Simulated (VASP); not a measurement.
# RuCl2 in VASP: notebook

RuCl2 is run at these levels: PBE; tasks: single point, relaxation of cell and atoms.

All numbers are computed with VASP 6.6.1; they aren't measurements. Logs are shortened: lines on timing, memory, paths and dates and some standing lists are left out, and cuts for length are marked.

### 1 The cell of the first run

Symmetry: C2/m, No. 12, monoclinic system. Conventional cell: a = 6.109 Å, b = 3.599 Å, c = 6.342 Å, α = 90.00°, β = 90.00°, γ = 90.00°. Within 3.1 Å of Ru (site symmetry 2/m) lie 6 Cl at 2.38 to 2.40 Å. Within 3.3 Å of Cl (site symmetry m) lie 3 Ru at 2.38 to 2.40 Å and 3 Cl at 3.18 to 3.20 Å.

### 2 Single point, PBE

File INCAR:

```
  PREC = Accurate
  ENCUT = 520
  EDIFF = 1E-6
  ISMEAR = 0
  SIGMA = 0.05
  LREAL = F
  LASPH = T
  NELM = 100
  ALGO = Normal
  ISIF = 2
  LWAVE = F
  LCHARG = F
  GGA = PE
  NBANDS = 21
```

File KPOINTS:

```
Automatic mesh
0
Gamma
  12 12 6
```

File POSCAR:

```
RuCl2
1.0
    3.5991493021      0.0000000000      0.0000000000
   -1.7995746510      3.0546156331      0.0000000000
    0.0000000000      0.0000000000      6.3422699910
Ru Cl
1 2
Direct
    0.0000000000      0.0000000000      0.0000000000
    0.3333333333      0.6666666667      0.1927259863
    0.6666666667      0.3333333333      0.8072740137
```

Potentials or basis: VASP PAW PBE potentials, release 64 (Ru_pv, Cl).

On the command line:

```console
$ cat potpaw_PBE.64/Ru_pv/POTCAR potpaw_PBE.64/Cl/POTCAR > POTCAR
$ mpirun -np 1 vasp_std > vasp.out
```

OUTCAR:

```text
PREC = Accurate
   ENCUT = 520
   EDIFF = 1E-6
   ISMEAR = 0
   LREAL = F
   LASPH = T
   NELM = 100
   ISIF = 2
   GGA = PE

 ion  position               nearest neighbor table
   1  0.000  0.000  0.000-   2 2.38   3 2.38   3 2.40   2 2.40   3 2.40   2 2.40
   2  0.333  0.667  0.193-   1 2.38   1 2.40   1 2.40
   3  0.667  0.333  0.807-   1 2.38   1 2.40   1 2.40

  Warning from LATTYP: Monoclinic adjustment (A1->A3, A2->A1, A3->A2)!
  LATTYP: Found a base centered orthorhombic cell.
 ALAT       =     3.5991493021
 B/A-ratio  =     1.6974097914
 C/A-ratio  =     1.7621580709

  Lattice vectors:

 A1 = (   1.7995746510,  -3.0546156331,   0.0000000000)
 A2 = (   1.7995746511,   3.0546156331,   0.0000000000)
 A3 = (   0.0000000000,   0.0000000000,   6.3422699910)

Analysis of symmetry for initial positions (statically):
=====================================================================
 Subroutine PRICEL returns:
 Original cell was already a primitive cell.

 Routine SETGRP: Setting up the symmetry group for a
 base centered orthorhombic supercell.

 Subroutine GETGRP returns: Found  4 space group operations
 (whereof  4 operations were pure point group operations)
 out of a pool of  8 trial point group operations.

The static configuration has the point symmetry C_2h.

Analysis of symmetry for dynamics (positions and initial velocities):
=====================================================================
 Subroutine PRICEL returns:
 Original cell was already a primitive cell.

 Routine SETGRP: Setting up the symmetry group for a
 base centered orthorhombic supercell.

 Subroutine GETGRP returns: Found  4 space group operations
 (whereof  4 operations were pure point group operations)
 out of a pool of  8 trial point group operations.

The dynamic configuration has the point symmetry C_2h.

 Subroutine INISYM returns: Found  4 space group operations
 (whereof  4 operations are pure point group operations),
 and found     1 'primitive' translations

----------------------------------------------------------------------------------------

                                     Primitive cell

  volume of cell :      69.7270

  direct lattice vectors                    reciprocal lattice vectors
     3.599149302  0.000000000  0.000000000     0.277843434  0.163686715  0.000000000
    -1.799574651  3.054615633  0.000000000     0.000000000  0.327373431  0.000000000
     0.000000000  0.000000000  6.342269991     0.000000000  0.000000000  0.157672253

  length of vectors
     3.599149302  3.545299083  6.342269991     0.322475293  0.327373431  0.157672253

  position of ions in fractional coordinates (direct lattice)
     0.000000000  0.000000000  0.000000000
     0.333333333  0.666666667  0.192725986
     0.666666667  0.333333333  0.807274014

  ion indices of the primitive-cell ions
   primitive index   ion index
                 1           1
                 2           2
                 3           3

----------------------------------------------------------------------------------------

 KPOINTS: Automatic mesh

Automatic generation of k-mesh.
 Grid dimensions read from file:
 generate k-points for:   12   12    6

 Generating k-lattice:

  Cartesian coordinates                     Fractional coordinates (reciprocal lattice)
     0.023153619  0.013640560  0.000000000     0.083333333  0.000000000  0.000000000
     0.000000000  0.027281119  0.000000000     0.000000000  0.083333333  0.000000000
     0.000000000  0.000000000  0.026278709     0.000000000  0.000000000  0.166666667

  Length of vectors
     0.026872941  0.027281119  0.026278709

  Shift w.r.t. Gamma in fractional coordinates (k-lattice)
     0.000000000  0.000000000  0.000000000

 Subroutine IBZKPT returns following result:
 ===========================================

 Found    242 irreducible k-points:

 Following reciprocal coordinates:
            Coordinates               Weight
  0.000000  0.000000  0.000000      1.000000
  0.083333  0.000000  0.000000      4.000000
  0.166667  0.000000  0.000000      4.000000
  0.250000  0.000000  0.000000      4.000000
  0.333333  0.000000  0.000000      4.000000
  0.416667  0.000000  0.000000      4.000000
[... 16 lines left out ...]
  0.333333  0.166667  0.000000      4.000000
  0.416667  0.166667  0.000000      4.000000
 [... further k-points ...]
   k-points           NKPTS =    242   k-points in BZ     NKDIM =    242   number of bands    NBANDS=     21
   number of dos      NEDOS =    301   number of ions     NIONS =      3
   total plane-waves  NPLWV =  37632
   dimension x,y,z NGX =    28 NGY =   28 NGZ =   48
   dimension x,y,z NGXF=    56 NGYF=   56 NGZF=   96
   ions per type =               1   2
   NGX,Y,Z   is equivalent  to a cutoff of  12.93, 13.13, 12.58 a.u.
   NGXF,Y,Z  is equivalent  to a cutoff of  25.87, 26.26, 25.16 a.u.
 SYSTEM =  unknown system
   PREC   = accura    normal or accurate (medium, high low for compatibility)
   ISTART =      0    job   : 0-new  1-cont  2-samecut
   ICHARG =      2    charge: 1-file 2-atom 10-const
   ISPIN  =      1    spin polarized calculation?
   LNONCOLLINEAR =      F non collinear calculations
   LSORBIT =      F    spin-orbit coupling
   LASPH  =      T    aspherical Exc in radial PAW
   ENCUT  =  520.0 eV  38.22 Ry    6.18 a.u.   6.69  6.59 11.79*2*pi/ulx,y,z
   NELM   =    100;   NELMIN=  2; NELMDL= -5     # of ELM steps
   EDIFF  = 0.1E-05   stopping-criterion for ELM
   LREAL  =      F    real-space projection
   EDIFFG = 0.1E-04   stopping-criterion for IOM
   NSW    =      0    number of steps for IOM
   IBRION =     -1    ionic relax: 0-MD 1-quasi-New 2-CG
   NFREE  =      0    steps in history (QN), initial steepest desc. (CG)
   ISIF   =      2    stress and relaxation
   ISYM   =      2    0-nonsym 1-usesym 2-fastsym
   POTIM  = 0.5000    time-step for ionic-motion
   TEBEG  =    0.0;   TEEND  =   0.0 temperature during run
   PSTRESS=    0.0 pullay stress
   NELECT =      28.0000    total number of electrons
   NUPDOWN=      -1.0000    fix difference up-down
   EMIN   =  10.00;   EMAX   =-10.00  energy-range for DOS
   EFERMI =   0.00;   METHOD = LEGACY
   ISMEAR =     0;   SIGMA  =   0.05  broadening in eV -4-tet -1-fermi 0-gaus
   EFERMI_NEDOS =   21; number of points for ismear=-14 and -15
   IALGO  =     38    algorithm
   IMIX   =      4    mixing-type and parameters
     AMIX     =   0.40;   BMIX     =  1.00
     AMIX_MAG =   1.60;   BMIX_MAG =  1.00
  volume/ion in A,a.u.               =      23.24       156.85
  Fermi-wavevector in a.u.,A,eV,Ry     =   1.207797  2.282405 19.847805  1.458773
  Thomas-Fermi vector in A             =   2.343424
   LORBIT       =      0    0 simple, 1 ext, 2 COOP (PROOUT), +10 PAW based schemes
   GGA     = PE    functional components
   LHFCALC =     F    Hartree Fock is set to
   AEXX    =    0.0000 exact exchange contribution
   IVDW    =     0    specifies the selected vdW correction
   LEPSILON=     F    determine dielectric tensor
   LRPA    =     F    only Hartree local field effects (RPA)
 non-spin polarized calculation
 Gauss-broadening in eV      SIGMA  =   0.05
  energy-cutoff  :      520.00
  volume of cell :       69.73
 maximum number of plane-waves:      1911
   NGX = 13   NGY = 13   NGZ = 23

 number of electron      27.9999997 magnetization

 Free energy of the ion-electron system (eV)
  ---------------------------------------------------
  ext. energy  EPLUGINS =         0.00000000
  ---------------------------------------------------
  free energy    TOTEN  =       -13.72284252 eV

  energy without entropy =      -13.72284252  energy(sigma->0) =      -13.72284252

 E-fermi :   4.2712     XC(G=0):  -8.9178

 val. band max:        4.0325009032   @ k =   0.1667   0.0833   0.5000
 cond. band min:       5.1234200135   @ k =  -0.2500  -0.0000   0.3333
 fundamental gap:      1.0909191103
 Fermi energy:         4.2712055449

 k-point     1 :       0.0000    0.0000    0.0000
  band No.  band energies     occupation
      1     -38.1100      2.00000
      2     -38.0900      2.00000
      3     -38.0081      2.00000
      4     -13.4632      2.00000
      5     -12.3107      2.00000
      6      -2.6364      2.00000
[... 13 lines left out ...]
     20      12.6725      0.00000
     21      13.0095      0.00000

 k-point     2 :       0.0833    0.0000    0.0000
  band No.  band energies     occupation
      1     -38.1128      2.00000
      2     -38.0915      2.00000
      3     -38.0076      2.00000
      4     -13.4124      2.00000
      5     -12.3192      2.00000
      6      -2.5709      2.00000
[... 13 lines left out ...]
     20      12.6801      0.00000
     21      13.1840      0.00000

 k-point     3 :       0.1667    0.0000    0.0000
  band No.  band energies     occupation
      1     -38.1210      2.00000
      2     -38.0952      2.00000
      3     -38.0059      2.00000
      4     -13.2698      2.00000
      5     -12.3429      2.00000
      6      -2.4017      2.00000
[... 13 lines left out ...]
     20      12.6986      0.00000
     21      13.7670      0.00000

 k-point     4 :       0.2500    0.0000    0.0000
  band No.  band energies     occupation
      1     -38.1332      2.00000
      2     -38.0992      2.00000
      3     -38.0037      2.00000
      4     -13.0645      2.00000
      5     -12.3769      2.00000
      6      -2.3860      2.00000
[... 13 lines left out ...]
     20      12.6521      0.00000
     21      14.0574      0.00000

 k-point     5 :       0.3333    0.0000    0.0000
  band No.  band energies     occupation
      1     -38.1459      2.00000
      2     -38.1028      2.00000
      3     -38.0015      2.00000
      4     -12.8437      2.00000
      5     -12.4144      2.00000
      6      -2.6429      2.00000
[... 13 lines left out ...]
     20      13.0124      0.00000
     21      13.6353      0.00000

 k-point     6 :       0.4167    0.0000    0.0000
  band No.  band energies     occupation
      1     -38.1553      2.00000
      2     -38.1052      2.00000
      3     -37.9999      2.00000
      4     -12.6643      2.00000
      5     -12.4507      2.00000
      6      -2.9946      2.00000
[... 13 lines left out ...]
     20      12.7061      0.00000
     21      13.5231      0.00000

 k-point     7 :       0.5000    0.0000    0.0000
  band No.  band energies     occupation
      1     -38.1587      2.00000
      2     -38.1061      2.00000
      3     -37.9993      2.00000
      4     -12.5858      2.00000
      5     -12.4747      2.00000
      6      -3.1393      2.00000
[... 13 lines left out ...]
     20      12.3855      0.00000
     21      13.3730      0.00000
[... 291 lines left out ...]
      1     -38.1199      2.00000
      2     -38.1081      2.00000
      3     -38.0046      2.00000
      4     -13.1271      2.00000
      5     -12.3655      2.00000
      6      -2.2939      2.00000
[... 13 lines left out ...]
     20      12.7523      0.00000
     21      13.7099      0.00000

 k-point    21 :       0.1667    0.1667    0.0000
  band No.  band energies     occupation
      1     -38.1316      2.00000
      2     -38.1106      2.00000
      3     -38.0026      2.00000
      4     -12.9408      2.00000
      5     -12.3962      2.00000
      6      -2.2823      2.00000
[... 13 lines left out ...]
     20      12.6924      0.00000
     21      13.3360      0.00000

 k-point    22 :       0.2500    0.1667    0.0000
  band No.  band energies     occupation
      1     -38.1429      2.00000
      2     -38.1132      2.00000
      3     -38.0007      2.00000
      4     -12.7442      2.00000
      5     -12.4302      2.00000
      6      -2.5040      2.00000
[... 13 lines left out ...]
     20      12.3456      0.00000
     21      13.1703      0.00000

 k-point    23 :       0.3333    0.1667    0.0000
  band No.  band energies     occupation
      1     -38.1510      2.00000
      2     -38.1150      2.00000
      3     -37.9993      2.00000
      4     -12.5882      2.00000
      5     -12.4631      2.00000
      6      -2.7866      2.00000
[... 13 lines left out ...]
     20      12.5285      0.00000
     21      13.1790      0.00000

 k-point    24 :       0.4167    0.1667    0.0000
  band No.  band energies     occupation
      1     -38.1544      2.00000
      2     -38.1148      2.00000
      3     -37.9988      2.00000
      4     -12.5323      2.00000
      5     -12.4763      2.00000
      6      -2.8856      2.00000
[... 13 lines left out ...]
     20      12.6090      0.00000
     21      13.1039      0.00000

 [... further k-points ...]

------------------------ aborting loop because EDIFF is reached ----------------------------------------

  FORCE on cell =-STRESS in cart. coord.  units (eV):
  Direction    XX          YY          ZZ          XY          YZ          ZX
  --------------------------------------------------------------------------------------
  -------------------------------------------------------------------------------------
  Total        0.4310062      1.4153540      0.4194905      0.0000000      0.2875796      0.0000000
  in kB        9.9035969     32.5217955      9.6389895      0.0000000      6.6079618      0.0000000
  external PRESSURE =      17.3547939 kB  Pullay stress =       0.0000000 kB

 VOLUME and BASIS-vectors are now :
 -----------------------------------------------------------------------------
  energy-cutoff  :      520.00
  volume of cell :       69.73
      direct lattice vectors                 reciprocal lattice vectors
     3.599149302  0.000000000  0.000000000     0.277843434  0.163686715  0.000000000
    -1.799574651  3.054615633  0.000000000     0.000000000  0.327373431  0.000000000
     0.000000000  0.000000000  6.342269991     0.000000000  0.000000000  0.157672253

 POSITION                                       TOTAL-FORCE (eV/Angst)
 -----------------------------------------------------------------------------------
      0.00000      0.00000      0.00000         0.000000     -0.000000     -0.000000
     -0.00000      2.03641      1.22232         0.000000      0.117383      0.185129
      1.79957      1.01821      5.11995        -0.000000     -0.117383     -0.185129
 -----------------------------------------------------------------------------------
    total drift:                               -0.000000     -0.000000     -0.000000

  FREE ENERGIE OF THE ION-ELECTRON SYSTEM (eV)
  ---------------------------------------------------
  free  energy   TOTEN  =       -13.7228425174 eV

  energy  without entropy=      -13.7228425174  energy(sigma->0) =      -13.72284252
```

Wall time 7.1 min (1 thread of Intel Xeon 8259CL, shared host); peak memory 0.42 GiB.

Results:

```yaml
Free_energy: -13.7228 eV
Pressure: 1.7 GPa
Largest_force: 0.219 eV/Å
Band_gap_on_the_k_mesh: 1.09 eV (least direct gap 1.10 eV)
```

Forces in eV/Å, atoms in the order of the input:
```
Ru   0.000  0.000  0.000
Cl   0.000  0.117  0.185
Cl   0.000 -0.117 -0.185
```

Caveat: this functional lacks dispersion, which binds layers or chains, so the pressure and a relaxed spacing across them are unreliable. A k mesh can miss the band edges.

### 3 Relaxation of cell and atoms, PBE

This run uses another cell than the first one, of 20.42 Å³/atom.

File INCAR:

```
PREC = Accurate ; ENCUT = 600
EDIFF = 1E-7 ; ISMEAR = 0
SIGMA = 0.05 ; LREAL = F
LASPH = T ; NELM = 80
ALGO = Normal ; ISIF = 3
LWAVE = F ; LCHARG = F
GGA = PE ; IBRION = 2
NSW = 80 ; EDIFFG = -0.01
```

KPOINTS is that of step 2.

File POSCAR:

```
RuCl2
1.0
    3.5263370694      0.0000000000      0.0000000000
   -1.7631685347      3.0538974844      0.0000000000
    0.0000000000      0.0000000000      5.6887135742
Ru Cl
1 2
Direct
    0.0000000000      0.0000000000      0.0000000000
    0.3333333333      0.6666666667      0.2520000000
    0.6666666667      0.3333333333      0.7480000000
```

Potentials or basis: VASP PAW PBE potentials, release 64 (Ru_pv, Cl).

On the command line:

```console
$ cat potpaw_PBE.64/Ru_pv/POTCAR potpaw_PBE.64/Cl/POTCAR > POTCAR
$ mpirun -np 1 vasp_std > vasp.out
```

Run time: 29 min. Hardware: 1 thread of Intel Xeon 8259CL, shared host; peak memory 0.29 GiB.

It converged, with:

```
Free energy                           : -13.7343 eV
Relaxed volume                        : 23.38 Å³/atom
Relaxed cell                          : a = 3.598 Å, b = 3.598 Å, c = 6.258 Å, α = 90.00°, β = 90.00°, γ = 120.00°
Space group after relaxing (to 0.1 Å) : P-3m1 (No. 164)
Energy gained by relaxing             : 109.7 meV/atom
Ionic steps                           : 14
Pressure after relaxing               : 0.0 GPa
Largest force after relaxing          : 0.008 eV/Å
Band gap on the k mesh                : 1.07 eV (least direct gap 1.09 eV)
```

Forces on the atoms (eV/Å):
```
Ru   0.000  0.000  0.000
Cl   0.000  0.000  0.008
Cl   0.000  0.000 -0.008
```

Step by step:
```
step  energy change (eV)  largest force (eV/Å)  pressure (GPa)  volume (Å³)
   1              0.0000                1.5094           -4.74        61.26
   2             -0.1723                0.1638            5.76        56.03
   3             -0.1822                0.4653            3.35        56.96
   4             -0.2696                0.2800            1.51        58.74
   5             -0.2887                0.1025            0.15        60.19
   6             -0.2890                0.1223            0.28        60.04
   7             -0.2943                0.1106            0.25        60.44
   8             -0.3071                0.0779            0.22        61.66
   9             -0.3220                0.0175            0.34        64.06
  10             -0.3257                0.1257            1.14        68.78
  11             -0.3289                0.0228            0.00        70.29
  12             -0.3290                0.0152            0.05        70.21
  13             -0.3291                0.0093            0.04        70.20
  14             -0.3292                0.0082            0.02        70.14
```

Final structure:
```yaml
crystal:
  lattice:
    - [3.59755, 0.00000, 0.00000]
    - [-1.79878, 3.11557, 0.00000]
    - [0.00000, 0.00000, 6.25790]
  atoms:
    - { symbol: Ru, position: [0.00000, 0.00000, 0.00000] }
    - { symbol: Cl, position: [0.33333, 0.66667, 0.19530] }
    - { symbol: Cl, position: [0.66667, 0.33333, 0.80470] }
```

Levels at points of the mesh, in eV from the valence-band top:
```csv
k point,band 11,band 12,band 13,band 14,band 15,band 16,band 17,band 18
"(0.00, 0.00, 0.00)",-3.41,-1.26,-1.26,-0.16,1.81,1.81,3.63,5.05
"(0.50, 0.00, 0.00)",-4.28,-1.15,-0.46,-0.34,1.84,1.85,5.93,6.05
"(0.00, 0.00, 0.50)",-3.52,-1.27,-1.27,-0.10,1.85,1.85,5.00,5.32
"(0.50, 0.00, 0.50)",-4.04,-1.18,-0.46,-0.33,1.79,1.87,5.50,5.68
```

Caveat: this functional lacks dispersion, which binds layers or chains, so the pressure and a relaxed spacing across them are unreliable.
